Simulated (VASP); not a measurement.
Input of a VASP 6.6.1 run:

Contents of INCAR:

```
SYSTEM = Ir
ALGO = Normal ; EDIFF = 1E-6
ENCUT = 500 ; GGA = PE
GGA_COMPAT = .False. ; ISIF = 2
ISMEAR = 0 ; LASPH = .True.
LCHARG = .False. ; LREAL = .False.
LWAVE = .False. ; NBANDS = 10
NELM = 120 ; PREC = Accurate
SIGMA = 0.1
```

The input KPOINTS:

```
k-points
0
Gamma
  8 8 8
  0 0 0
```

The input POSCAR:

```
Ir
1.0
    0.0000000000      1.9378957047      1.9378957047
    1.9378957047      0.0000000000      1.9378957047
    1.9378957047      1.9378957047      0.0000000000
Ir
1
Direct
    0.0000000000      0.0000000000      0.0000000000
```

Potentials or basis: VASP PAW PBE potentials, release 64 (Ir).

The run is started by

```sh
$ cat potpaw_PBE.64/Ir/POTCAR > POTCAR
$ mpirun -np 1 vasp_std > vasp.out
```

(1) What does it give for the band gap on the k mesh?

(2) What does it give for the pressure?

Results:

(1) zero (an odd number of electrons rules out a gap without spin polarisation).

(2) 0.4 GPa.

Caveat: spin-orbit coupling is left out, which moves the levels of the heavy elements.

Timing: the PBE single point behind this took 4.1 s of wall time on one MPI rank of Intel Xeon 8481C. The host was shared, so the time is rough.
